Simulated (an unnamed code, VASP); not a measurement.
**V2O5: VASP beside the unnamed code**

```xyz
7
Lattice="6.1653 0.0000 0.0000 -3.0827 5.3393 0.0000 0.0000 0.0000 3.6552" Properties=species:S:1:pos:R:3 pbc="T T T"
V     0.0000    3.5596    1.8276
V     3.0827    1.7798    1.8276
O     0.0000    3.5596    0.0000
O    -1.5413    2.6697    1.8276
O     1.5413    2.6697    1.8276
O     3.0827    0.0000    1.8276
O     3.0827    1.7798    0.0000
```

Alike in both runs: functional PBE; k mesh 6 × 6 × 10; occupations gaussian, width 0.01 eV; no spin polarisation.

The unnamed code relaxed the structure, and its values are those at the end. VASP's run is a single point on that final structure, the one shown.

|  | VASP | unnamed code |
| --- | --- | --- |
| version | VASP 6.6.1 | unnamed code |
| potentials or method | VASP PAW PBE potentials, release 64 (V_sv, O), cutoff 520 eV | scalar-relativistic, plane waves, PAW |
| valence electrons in the cell | 56 | 56 |

```csv
,VASP,unnamed code,unnamed code less VASP
gap on the k mesh at the Fermi level (eV),0.14,0.17,+0.024
least direct gap on the mesh (eV),0.67,0.69,+0.012
pressure (GPa),0.7,0.0,-0.66
```

How long it took:

|  | VASP | unnamed code |
| --- | --- | --- |
| wall time | not given | 41 s |
| run on | 1 core | 1 thread |
| processor | virtual AMD Turin | Arm Neoverse V1 |
| launch command | `mpirun -np 1 vasp_std > vasp.out` | `dft run input.yaml --threads 1 --pin off --max-ram 2560MiB --backend cpu --events-out ev --progress --plain --runs-dir out` |

Each run was timed once on a shared host, so it is rough. The unnamed code's time covers its whole relaxation, of 4 steps. The unnamed code was a development build.
